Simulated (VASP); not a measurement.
# Yb3BP3 (Pm-3m) in VASP: further runs

The runs below take Yb3BP3 through single point, with PBE.

All numbers are computed with VASP 6.6.1; they aren't measurements. Logs are shortened: lines on timing, memory, paths and dates and some standing lists are left out, and cuts for length are marked.

**1. The cell of the first run**

Symmetry: Pm-3m, No. 221, cubic system. Conventional cell: a = 5.445 Å, b = 5.445 Å, c = 5.445 Å, α = 90.00°, β = 90.00°, γ = 90.00°. Yb (site symmetry 4/mmm) has 2 B at 2.72 Å and 4 P at 2.72 Å within 3.6 Å. Within 3.6 Å of B (site symmetry m-3m) lie 6 Yb at 2.72 Å. P (site symmetry 4/mmm) has 4 Yb at 2.72 Å within 3.6 Å.

The cell was generated, and may not be a known phase.

**2. Single point, PBE**

INCAR

```
ALGO = Normal ; EDIFF = 1E-6
ENCUT = 520 ; GGA = PE
ISIF = 2 ; ISMEAR = 0
LASPH = T ; LCHARG = F
LREAL = F ; LWAVE = F
NBANDS = 54 ; NELM = 60
PREC = Accurate ; SIGMA = 0.1
```

KPOINTS

```
k-points
0
Gamma
  8 8 8
```

POSCAR

```
Yb3BP3
1.0
    5.4447605112      0.0000000000      0.0000000000
    0.0000000000      5.4447605112      0.0000000000
    0.0000000000      0.0000000000      5.4447605112
Yb B P
3 1 3
Direct
    0.5000000000      0.5000000000      0.0000000000
    0.0000000000      0.5000000000      0.5000000000
    0.5000000000      0.0000000000      0.5000000000
    0.5000000000      0.5000000000      0.5000000000
    0.5000000000      0.0000000000      0.0000000000
    0.0000000000      0.5000000000      0.0000000000
    0.0000000000      0.0000000000      0.5000000000
```

Potentials or basis: VASP PAW PBE potentials, release 64 (Yb, B, P).

On the command line:

```sh
cat potpaw_PBE.64/Yb/POTCAR potpaw_PBE.64/B/POTCAR potpaw_PBE.64/P/POTCAR > POTCAR
mpirun -np 1 vasp_std > vasp.out
```

OUTCAR:

```text
EDIFF = 1E-6
   ENCUT = 520
   GGA = PE
   ISIF = 2
   ISMEAR = 0
   LASPH = T
   LREAL = F
   NELM = 60
   PREC = Accurate

 ion  position               nearest neighbor table
   1  0.500  0.500  0.000-   4 2.72   5 2.72   6 2.72   4 2.72   5 2.72   6 2.72
   2  0.000  0.500  0.500-   4 2.72   6 2.72   7 2.72   6 2.72   7 2.72   4 2.72
   3  0.500  0.000  0.500-   4 2.72   5 2.72   7 2.72   5 2.72   4 2.72   7 2.72
   4  0.500  0.500  0.500-   1 2.72   2 2.72   3 2.72   1 2.72   3 2.72   2 2.72
   5  0.500  0.000  0.000-   1 2.72   3 2.72   3 2.72   1 2.72
   6  0.000  0.500  0.000-   1 2.72   2 2.72   2 2.72   1 2.72
   7  0.000  0.000  0.500-   2 2.72   3 2.72   2 2.72   3 2.72

  LATTYP: Found a simple cubic cell.
 ALAT       =     5.4447605112

  Lattice vectors:

 A1 = (   5.4447605112,   0.0000000000,   0.0000000000)
 A2 = (   0.0000000000,   5.4447605112,   0.0000000000)
 A3 = (   0.0000000000,   0.0000000000,   5.4447605112)

Analysis of symmetry for initial positions (statically):
=====================================================================
 Subroutine PRICEL returns:
 Original cell was already a primitive cell.

 Routine SETGRP: Setting up the symmetry group for a
 simple cubic supercell.

 Subroutine GETGRP returns: Found 48 space group operations
 (whereof 48 operations were pure point group operations)
 out of a pool of 48 trial point group operations.

The static configuration has the point symmetry O_h .

Analysis of symmetry for dynamics (positions and initial velocities):
=====================================================================
 Subroutine PRICEL returns:
 Original cell was already a primitive cell.

 Routine SETGRP: Setting up the symmetry group for a
 simple cubic supercell.

 Subroutine GETGRP returns: Found 48 space group operations
 (whereof 48 operations were pure point group operations)
 out of a pool of 48 trial point group operations.

The dynamic configuration has the point symmetry O_h .

 Subroutine INISYM returns: Found 48 space group operations
 (whereof 48 operations are pure point group operations),
 and found     1 'primitive' translations

----------------------------------------------------------------------------------------

                                     Primitive cell

  volume of cell :     161.4122

  direct lattice vectors                    reciprocal lattice vectors
     5.444760511  0.000000000  0.000000000     0.183662807  0.000000000  0.000000000
     0.000000000  5.444760511  0.000000000     0.000000000  0.183662807  0.000000000
     0.000000000  0.000000000  5.444760511     0.000000000  0.000000000  0.183662807

  length of vectors
     5.444760511  5.444760511  5.444760511     0.183662807  0.183662807  0.183662807

  position of ions in fractional coordinates (direct lattice)
     0.500000000  0.500000000  0.000000000
     0.000000000  0.500000000  0.500000000
     0.500000000  0.000000000  0.500000000
     0.500000000  0.500000000  0.500000000
     0.500000000  0.000000000  0.000000000
     0.000000000  0.500000000  0.000000000
     0.000000000  0.000000000  0.500000000

  ion indices of the primitive-cell ions
   primitive index   ion index
                 1           1
                 2           2
                 3           3
                 4           4
                 5           5
                 6           6
                 7           7

----------------------------------------------------------------------------------------

 KPOINTS: k-points

Automatic generation of k-mesh.
 Grid dimensions read from file:
 generate k-points for:    8    8    8

 Generating k-lattice:

  Cartesian coordinates                     Fractional coordinates (reciprocal lattice)
     0.022957851  0.000000000  0.000000000     0.125000000  0.000000000  0.000000000
     0.000000000  0.022957851  0.000000000     0.000000000  0.125000000  0.000000000
     0.000000000  0.000000000  0.022957851     0.000000000  0.000000000  0.125000000

  Length of vectors
     0.022957851  0.022957851  0.022957851

  Shift w.r.t. Gamma in fractional coordinates (k-lattice)
     0.000000000  0.000000000  0.000000000

 Subroutine IBZKPT returns following result:
 ===========================================

 Found     35 irreducible k-points:

 Following reciprocal coordinates:
            Coordinates               Weight
  0.000000  0.000000  0.000000      1.000000
  0.125000  0.000000  0.000000      6.000000
  0.250000  0.000000  0.000000      6.000000
  0.375000  0.000000  0.000000      6.000000
  0.500000  0.000000  0.000000      3.000000
  0.125000  0.125000  0.000000     12.000000
[... 16 lines left out ...]
  0.375000  0.375000  0.125000     24.000000
  0.500000  0.375000  0.125000     24.000000
 [... further k-points ...]
   k-points           NKPTS =     35   k-points in BZ     NKDIM =     35   number of bands    NBANDS=     54
   number of dos      NEDOS =    301   number of ions     NIONS =      7
   total plane-waves  NPLWV =  64000
   dimension x,y,z NGX =    40 NGY =   40 NGZ =   40
   dimension x,y,z NGXF=    80 NGYF=   80 NGZF=   80
   ions per type =               3   1   3
   NGX,Y,Z   is equivalent  to a cutoff of  12.21, 12.21, 12.21 a.u.
   NGXF,Y,Z  is equivalent  to a cutoff of  24.43, 24.43, 24.43 a.u.
 SYSTEM =  unknown system
   PREC   = accura    normal or accurate (medium, high low for compatibility)
   ISTART =      0    job   : 0-new  1-cont  2-samecut
   ICHARG =      2    charge: 1-file 2-atom 10-const
   ISPIN  =      1    spin polarized calculation?
   LNONCOLLINEAR =      F non collinear calculations
   LSORBIT =      F    spin-orbit coupling
   LASPH  =      T    aspherical Exc in radial PAW
   ENCUT  =  520.0 eV  38.22 Ry    6.18 a.u.  10.12 10.12 10.12*2*pi/ulx,y,z
   NELM   =     60;   NELMIN=  2; NELMDL= -5     # of ELM steps
   EDIFF  = 0.1E-05   stopping-criterion for ELM
   LREAL  =      F    real-space projection
   EDIFFG = 0.1E-04   stopping-criterion for IOM
   NSW    =      0    number of steps for IOM
   IBRION =     -1    ionic relax: 0-MD 1-quasi-New 2-CG
   NFREE  =      0    steps in history (QN), initial steepest desc. (CG)
   ISIF   =      2    stress and relaxation
   ISYM   =      2    0-nonsym 1-usesym 2-fastsym
   POTIM  = 0.5000    time-step for ionic-motion
   TEBEG  =    0.0;   TEEND  =   0.0 temperature during run
   PSTRESS=    0.0 pullay stress
   NELECT =      90.0000    total number of electrons
   NUPDOWN=      -1.0000    fix difference up-down
   EMIN   =  10.00;   EMAX   =-10.00  energy-range for DOS
   EFERMI =   0.00;   METHOD = LEGACY
   ISMEAR =     0;   SIGMA  =   0.10  broadening in eV -4-tet -1-fermi 0-gaus
   EFERMI_NEDOS =   21; number of points for ismear=-14 and -15
   IALGO  =     38    algorithm
   IMIX   =      4    mixing-type and parameters
     AMIX     =   0.40;   BMIX     =  1.00
     AMIX_MAG =   1.60;   BMIX_MAG =  1.00
  volume/ion in A,a.u.               =      23.06       155.61
  Fermi-wavevector in a.u.,A,eV,Ry     =   1.347442  2.546297 24.702753  1.815601
  Thomas-Fermi vector in A             =   2.475193
   LORBIT       =      0    0 simple, 1 ext, 2 COOP (PROOUT), +10 PAW based schemes
   GGA     = PE    functional components
   LHFCALC =     F    Hartree Fock is set to
   AEXX    =    0.0000 exact exchange contribution
   IVDW    =     0    specifies the selected vdW correction
   LEPSILON=     F    determine dielectric tensor
   LRPA    =     F    only Hartree local field effects (RPA)
 non-spin polarized calculation
 Gauss-broadening in eV      SIGMA  =   0.10
  energy-cutoff  :      520.00
  volume of cell :      161.41
 maximum number of plane-waves:      4385
   NGX = 21   NGY = 21   NGZ = 21

 number of electron      89.9999956 magnetization

 Free energy of the ion-electron system (eV)
  ---------------------------------------------------
  ext. energy  EPLUGINS =         0.00000000
  ---------------------------------------------------
  free energy    TOTEN  =       -33.89049108 eV

  energy without entropy =      -33.84112616  energy(sigma->0) =      -33.86580862

 E-fermi :   2.3102     XC(G=0):  -9.9627

 val. band max:        2.3062324268   @ k =   0.5000   0.2500   0.0000
 cond. band min:       2.3247887636   @ k =   0.5000   0.2500   0.1250
 fundamental gap:      0.0185563368
 Fermi energy:         2.3101671232

 k-point     1 :       0.0000    0.0000    0.0000
  band No.  band energies     occupation
      1     -48.7456      2.00000
      2     -48.7357      2.00000
      3     -48.7357      2.00000
      4     -21.0341      2.00000
      5     -21.0341      2.00000
      6     -21.0341      2.00000
[... 46 lines left out ...]
     53       6.1751      0.00000
     54       6.1751      0.00000

 k-point     2 :       0.1250    0.0000    0.0000
  band No.  band energies     occupation
      1     -48.7452      2.00000
      2     -48.7360      2.00000
      3     -48.7357      2.00000
      4     -21.0305      2.00000
      5     -21.0305      2.00000
      6     -21.0296      2.00000
[... 46 lines left out ...]
     53       6.0545      0.00000
     54       6.4563      0.00000

 k-point     3 :       0.2500    0.0000    0.0000
  band No.  band energies     occupation
      1     -48.7443      2.00000
      2     -48.7369      2.00000
      3     -48.7357      2.00000
      4     -21.0209      2.00000
      5     -21.0209      2.00000
      6     -21.0171      2.00000
[... 46 lines left out ...]
     53       5.7582      0.00000
     54       6.8186      0.00000
[... 1084 lines left out ...]
 k-point    23 :       0.3750    0.3750    0.1250
  band No.  band energies     occupation
      1     -48.7408      2.00000
      2     -48.7385      2.00000
      3     -48.7375      2.00000
      4     -21.0550      2.00000
      5     -21.0211      2.00000
      6     -21.0041      2.00000
[... 46 lines left out ...]
     53       7.2426      0.00000
     54       7.3336      0.00000

 k-point    24 :       0.5000    0.3750    0.1250
  band No.  band energies     occupation
      1     -48.7401      2.00000
      2     -48.7389      2.00000
      3     -48.7378      2.00000
      4     -21.0603      2.00000
      5     -21.0184      2.00000
      6     -21.0066      2.00000
[... 46 lines left out ...]
     53       7.4965      0.00000
     54       7.7962      0.00000

 [... further k-points ...]

------------------------ aborting loop because EDIFF is reached ----------------------------------------

  FORCE on cell =-STRESS in cart. coord.  units (eV):
  Direction    XX          YY          ZZ          XY          YZ          ZX
  --------------------------------------------------------------------------------------
  -------------------------------------------------------------------------------------
  Total       -0.1269898     -0.1269898     -0.1269898      0.0000000      0.0000000     -0.0000000
  in kB       -1.2605007     -1.2605007     -1.2605007      0.0000000      0.0000000     -0.0000000
  external PRESSURE =      -1.2605007 kB  Pullay stress =       0.0000000 kB

 VOLUME and BASIS-vectors are now :
 -----------------------------------------------------------------------------
  energy-cutoff  :      520.00
  volume of cell :      161.41
      direct lattice vectors                 reciprocal lattice vectors
     5.444760511  0.000000000  0.000000000     0.183662807  0.000000000  0.000000000
     0.000000000  5.444760511  0.000000000     0.000000000  0.183662807  0.000000000
     0.000000000  0.000000000  5.444760511     0.000000000  0.000000000  0.183662807

 POSITION                                       TOTAL-FORCE (eV/Angst)
 -----------------------------------------------------------------------------------
      2.72238      2.72238      0.00000         0.000000      0.000000      0.000000
      0.00000      2.72238      2.72238         0.000000      0.000000      0.000000
      2.72238      0.00000      2.72238         0.000000      0.000000      0.000000
      2.72238      2.72238      2.72238         0.000000      0.000000      0.000000
      2.72238      0.00000      0.00000         0.000000      0.000000      0.000000
      0.00000      2.72238      0.00000         0.000000      0.000000      0.000000
      0.00000      0.00000      2.72238         0.000000      0.000000      0.000000
 -----------------------------------------------------------------------------------
    total drift:                               -0.000000      0.000000     -0.000000

  FREE ENERGIE OF THE ION-ELECTRON SYSTEM (eV)
  ---------------------------------------------------
  free  energy   TOTEN  =       -33.8904910812 eV

  energy  without entropy=      -33.8411261639  energy(sigma->0) =      -33.86580862
```

It took 12 min on 1 thread of AMD EPYC 9R45 (Zen 5), shared host; peak memory 0.4 GiB.

Results:

| Quantity | Value |
| --- | --- |
| Free energy | -33.8905 eV |
| Pressure | -0.1 GPa |
| Band gap on the k mesh | zero (bands 45 and 46 overlap by 1.06 eV) |

Levels at points of the mesh, in eV from the Fermi level:
| k point | band 41 | band 42 | band 43 | band 44 | band 45 | band 46 | band 47 | band 48 | band 49 | band 50 |
| --- | --- | --- | --- | --- | --- | --- | --- | --- | --- | --- |
| (0.00, 0.00, 0.00) | 0.33 | 0.33 | 0.33 | 0.75 | 0.75 | 0.75 | 1.23 | 1.23 | 1.23 | 2.05 |
| (0.50, 0.00, 0.00) | -0.44 | -0.44 | -0.41 | -0.24 | 0.02 | 0.39 | 0.39 | 1.18 | 1.18 | 1.70 |
| (0.50, 0.50, 0.00) | -0.45 | -0.42 | -0.40 | -0.35 | -0.35 | -0.22 | -0.16 | -0.16 | 1.07 | 4.82 |
| (0.50, 0.50, 0.50) | -0.46 | -0.46 | -0.46 | -0.45 | -0.31 | -0.31 | -0.31 | 0.66 | 0.66 | 5.63 |

Caveat: spin-orbit coupling is left out, which moves the levels of the heavy elements. Spin polarisation is off, so any magnetic state and its effect on volume and gap are missing.

**3. Single point, PBE (23.75 Å³/atom)**

This run uses another cell than the first one, of 23.75 Å³/atom.

INCAR

```
ALGO = Normal ; EDIFF = 1E-7
ENCUT = 520 ; GGA = PE
ISIF = 2 ; ISMEAR = 0
LASPH = T ; LCHARG = F
LREAL = F ; LWAVE = F
NBANDS = 54 ; NELM = 80
PREC = Accurate ; SIGMA = 0.1
```

KPOINTS is that of step 2.

POSCAR: that of step 2 with these lines changed.

```diff
@@ -2,5 +2,5 @@
 1.0
-    5.4447605112      0.0000000000      0.0000000000
-    0.0000000000      5.4447605112      0.0000000000
-    0.0000000000      0.0000000000      5.4447605112
+    5.4986725373      0.0000000000      0.0000000000
+    0.0000000000      5.4986725373      0.0000000000
+    0.0000000000      0.0000000000      5.4986725373
 Yb B P
```

Potentials or basis: VASP PAW PBE potentials, release 64 (Yb, B, P).

On the command line:

```sh
cat potpaw_PBE.64/Yb/POTCAR potpaw_PBE.64/B/POTCAR potpaw_PBE.64/P/POTCAR > POTCAR
mpirun -np 1 vasp_std > vasp.out
```

Wall time 11 min (1 thread of AMD EPYC 9R45 (Zen 5), shared host); peak memory 0.41 GiB.

The run converged. Its results:

```
Free energy            : -33.8703 eV
Pressure               : -1.6 GPa
Band gap on the k mesh : zero (bands 45 and 46 overlap by 0.99 eV)
```

Levels at points of the mesh, in eV from the Fermi level:
```tsv
k point	band 42	band 43	band 44	band 45	band 46	band 47	band 48	band 49
(0.00, 0.00, 0.00)	0.29	0.29	0.71	0.71	0.71	1.30	1.30	1.30
(0.50, 0.00, 0.00)	-0.43	-0.41	-0.25	0.01	0.37	0.37	1.13	1.13
(0.50, 0.50, 0.00)	-0.42	-0.39	-0.35	-0.35	-0.21	-0.15	-0.15	1.02
(0.50, 0.50, 0.50)	-0.45	-0.45	-0.44	-0.28	-0.28	-0.28	0.64	0.64
```

Caveat: spin-orbit coupling is left out, which moves the levels of the heavy elements.

**4. Single point, PBE (24.44 Å³/atom)**

This run uses another cell than the first one, of 24.44 Å³/atom.

INCAR

```
SYSTEM = Yb3BP3
PREC = Accurate
ENCUT = 520
EDIFF = 1E-6
ISMEAR = 0
SIGMA = 0.1
LREAL = .FALSE.
LASPH = .TRUE.
NELM = 100
ALGO = Normal
ISIF = 2
LWAVE = .FALSE.
LCHARG = .FALSE.
GGA = PE
NBANDS = 54
```

KPOINTS

```
Automatic mesh
0
G
  8 8 8
  0 0 0
```

POSCAR: that of step 3 with these lines changed.

```diff
@@ -2,5 +2,5 @@
 1.0
-    5.4986725373      0.0000000000      0.0000000000
-    0.0000000000      5.4986725373      0.0000000000
-    0.0000000000      0.0000000000      5.4986725373
+    5.5515476322      0.0000000000      0.0000000000
+    0.0000000000      5.5515476322      0.0000000000
+    0.0000000000      0.0000000000      5.5515476322
 Yb B P
```

On the command line:

```sh
cat potpaw_PBE.64/Yb/POTCAR potpaw_PBE.64/B/POTCAR potpaw_PBE.64/P/POTCAR > POTCAR
mpirun -np 1 vasp_std > vasp.out
```

It took 15 min on 1 thread of AMD EPYC 9R45 (Zen 5), shared host; peak memory 0.42 GiB.

It converged, with:

- Free energy: -33.8059 eV
- Pressure: -2.7 GPa
- Band gap on the k mesh: zero (bands 45 and 46 overlap by 0.93 eV)

Levels at points of the mesh, in eV from the Fermi level:
```tsv
k point	band 41	band 42	band 43	band 44	band 45	band 46	band 47	band 48	band 49	band 50
(0.00, 0.00, 0.00)	0.24	0.24	0.24	0.67	0.67	0.67	1.36	1.36	1.36	1.89
(0.50, 0.00, 0.00)	-0.43	-0.42	-0.40	-0.25	0.01	0.35	0.35	1.09	1.09	1.80
(0.50, 0.50, 0.00)	-0.43	-0.41	-0.38	-0.34	-0.34	-0.19	-0.15	-0.15	0.98	4.75
(0.50, 0.50, 0.50)	-0.44	-0.44	-0.44	-0.43	-0.26	-0.26	-0.26	0.62	0.62	5.45
```

Caveat: spin-orbit coupling is left out, which moves the levels of the heavy elements. Spin polarisation is off, so any magnetic state and its effect on volume and gap are missing.

**5. Summary**

```csv
cell,gap on the mesh (eV),pressure (GPa)
"a = 5.445 Å, 7 atoms",none,-0.1
"a = 5.499 Å, 7 atoms",none,-1.6
"a = 5.552 Å, 7 atoms",none,-2.7
```

Alike in all rows: task single point; level PBE; potentials or basis VASP PAW PBE potentials, release 64 (Yb, B, P); no spin polarisation; k mesh 8 × 8 × 8; cutoff (eV) 520; smearing gaussian 0.1 eV.

Caveats: spin-orbit coupling is left out, which moves the levels of the heavy elements.

Absolute energies hang on the potentials; compare differences alone.
